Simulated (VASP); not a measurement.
# AlCo (WC type) (P-6m2) in VASP: notebook, part 2 of 2

VASP 6.6.1.

**4. Single point, PBE (11.49 Å³/atom)**

This run uses another cell than the first one, of 11.49 Å³/atom.

Contents of INCAR:

```
SYSTEM = AlCo
ALGO = Normal
EDIFF = 1E-6
ENCUT = 520
GGA = PE
ISIF = 2
ISMEAR = -1
LASPH = .TRUE.
LCHARG = .TRUE.
LELF = .TRUE.
LREAL = .FALSE.
LVHAR = .TRUE.
LWAVE = .FALSE.
NBANDS = 13
NELM = 80
PREC = Accurate
SIGMA = 0.1
```

Contents of KPOINTS:

```
k-points
0
G
  15 15 14
  0 0 0
```

Contents of POSCAR:

```
AlCo
1.0
    2.6648994662      0.0000000000      0.0000000000
   -1.3324497331      2.3078706362      0.0000000000
    0.0000000000      0.0000000000      3.7360649546
Co Al
1 1
Direct
    0.0000000000      0.0000000000      0.0000000000
    0.3333333333      0.6666666667      0.5000000000
```

The run is started by

```bash
$ cat potpaw_PBE.64/Co/POTCAR potpaw_PBE.64/Al/POTCAR > POTCAR
$ mpirun -np 1 vasp_std > vasp.out
```

Run time: 67 s. Hardware: 1 thread of Intel Xeon 6455B, shared host; peak memory 0.19 GiB.

It converged, with:

```
Free energy            : -11.4109 eV
Pressure               : 11.0 GPa
Band gap on the k mesh : zero (bands 6 and 7 overlap by 1.73 eV)
```

Stress tensor (GPa, compression positive):
```
11.13  0.00  0.00
 0.00 11.13  0.00
 0.00  0.00 10.66
```

Levels at points of the mesh, in eV from the Fermi level:
```
           k point  band 2  band 3  band 4  band 5  band 6  band 7  band 8  band 9  band 10  band 11
(0.00, 0.00, 0.00)   -3.47   -1.43   -1.43   -1.24   -0.57   -0.57    4.02   13.71    13.71    15.97
(0.00, 0.00, 0.50)   -7.25   -1.82   -1.42   -1.42   -0.67   -0.67   10.79   14.99    14.99    15.77
```

Caveat: the cell stands under pressure; the run has no spin polarisation. Spin polarisation is off, so any magnetic state and its effect on volume and gap are missing.

**5. Single point, PBE**

This run uses another cell than the first one, of 12.22 Å³/atom.

Contents of INCAR:

```
SYSTEM = AlCo
PREC = Accurate
ENCUT = 520
EDIFF = 1E-6
ISMEAR = -1
SIGMA = 0.1
LREAL = .FALSE.
LASPH = .TRUE.
NELM = 60
ALGO = Normal
ISIF = 2
LWAVE = .FALSE.
LCHARG = .FALSE.
GGA = PE
NBANDS = 13
```

Contents of KPOINTS:

```
regular mesh
0
G
  15 15 14
  0 0 0
```

Contents of POSCAR:

```
AlCo
1.0
    2.7300395762      0.0000000000      0.0000000000
   -1.3650197881      2.3642836263      0.0000000000
    0.0000000000      0.0000000000      3.7871310919
Co Al
1 1
Direct
    0.0000000000      0.0000000000      0.0000000000
    0.3333333333      0.6666666667      0.5000000000
```

The run is started by

```bash
$ cat potpaw_PBE.64/Co/POTCAR potpaw_PBE.64/Al/POTCAR > POTCAR
$ mpirun -np 1 vasp_std > vasp.out
```

It used 38 s of CPU time on 1 thread of Intel Xeon 6455B, with other jobs on the host.

Results (log left out):

| Property | Result |
| --- | --- |
| Free energy | -11.4590 eV |
| Pressure | 0.1 GPa |
| Band gap on the k mesh | zero (bands 6 and 7 overlap by 1.66 eV) |

Stress tensor (GPa, compression positive):
```
 0.21  0.00  0.00
 0.00  0.21  0.00
 0.00  0.00 -0.21
```

Levels at points of the mesh, in eV from the Fermi level:
| k point | band 4 | band 5 | band 6 | band 7 | band 8 | band 9 |
| --- | --- | --- | --- | --- | --- | --- |
| (0.00, 0.00, 0.00) | -1.30 | -1.04 | -0.53 | -0.53 | 3.92 | 13.19 |
| (0.00, 0.00, 0.50) | -1.29 | -1.29 | -0.63 | -0.63 | 10.77 | 14.49 |

Caveat: the run has no spin polarisation. Spin polarisation is off, so any magnetic state and its effect on volume and gap are missing.

**6. Relaxation of shape and atoms at fixed volume, PBE**

This run uses another cell than the first one, of 8.80 Å³/atom.

Contents of INCAR:

```
PREC = Accurate
ENCUT = 600
EDIFF = 1E-6
ISMEAR = -1
SIGMA = 0.1
LREAL = False
LASPH = True
NELM = 100
ALGO = Normal
ISIF = 4
LWAVE = False
LCHARG = False
GGA = PE
IBRION = 2
NSW = 50
EDIFFG = -0.005
```

Contents of KPOINTS:

```
Automatic mesh
0
Gamma
  15 15 14
```

Contents of POSCAR:

```
AlCo
1.0
    2.4468824630      0.0000000000      0.0000000000
   -1.2234412315      2.1190623730      0.0000000000
    0.0000000000      0.0000000000      3.3943334502
Co Al
1 1
Direct
    0.0000000000      0.0000000000      0.0000000000
    0.3333333333      0.6666666667      0.5000000000
```

Potentials or basis: VASP PAW PBE potentials, release 64 (Co, Al).

The run is started by

```bash
$ cat potpaw_PBE.64/Co/POTCAR potpaw_PBE.64/Al/POTCAR > POTCAR
$ mpirun -np 1 vasp_std > vasp.out
```

Run time: 80 s. Hardware: 1 thread of Intel Xeon 6455B, shared host; peak memory 0.18 GiB.

The run converged. Its results:

- Free energy: -9.7774 eV
- Energy gained by relaxing: 12.8 meV/atom
- Ionic steps: 3
- Pressure after relaxing: 105.5 GPa
- Band gap on the k mesh: zero (bands 6 and 7 overlap by 2.17 eV)

Step by step:
```
step  energy change (eV)  largest force (eV/Å)  pressure (GPa)  volume (Å³)
   1              0.0000                0.0000          106.83        17.60
   2             -0.0249                0.0000          105.35        17.60
   3             -0.0257                0.0000          105.52        17.60
```

Final structure:
```
CELL_PARAMETERS angstrom
2.41523 0.00000 0.00000
-1.20762 2.09165 0.00000
0.00000 0.00000 3.48388
ATOMIC_POSITIONS crystal
Co 0.00000 0.00000 0.00000
Al 0.33333 0.66667 0.50000
```

Levels at points of the mesh, in eV from the Fermi level:
| k point | band 3 | band 4 | band 5 | band 6 | band 7 | band 8 | band 9 | band 10 |
| --- | --- | --- | --- | --- | --- | --- | --- | --- |
| (0.00, 0.00, 0.00) | -2.14 | -2.14 | -1.90 | -0.81 | -0.81 | 4.70 | 15.80 | 15.80 |
| (0.00, 0.00, 0.50) | -2.85 | -2.14 | -2.14 | -0.94 | -0.94 | 11.13 | 17.08 | 17.08 |

Caveat: the run has no spin polarisation.

**7. Summary**

```csv
task,cell,cutoff (eV),gap on the mesh (eV),pressure (GPa)
single point,"a = 2.509, b = 2.509, c = 3.588 Å, angles 90.0, 90.0, 120.0°, 2 atoms",520,none,57.1
single point,"a = 2.599, b = 2.599, c = 3.678 Å, angles 90.0, 90.0, 120.0°, 2 atoms",520,none,26.5
single point,"a = 2.665, b = 2.665, c = 3.736 Å, angles 90.0, 90.0, 120.0°, 2 atoms",520,none,11.0
single point,"a = 2.730, b = 2.730, c = 3.787 Å, angles 90.0, 90.0, 120.0°, 2 atoms",520,none,0.1
relaxation of shape and atoms at fixed volume,"relaxed from a = 2.447, b = 2.447, c = 3.394 Å, angles 90.0, 90.0, 120.0°, 2 atoms",600,none,105.5
```

Alike in all rows: level PBE; potentials or basis VASP PAW PBE potentials, release 64 (Co, Al); no spin polarisation; k mesh 15 × 15 × 14; smearing fermi-dirac 0.1 eV.

Caveats: the run has no spin polarisation; the cell stands under pressure (at least some runs).

Total energies depend on the potentials used, so only differences within one code and one set of settings carry meaning.
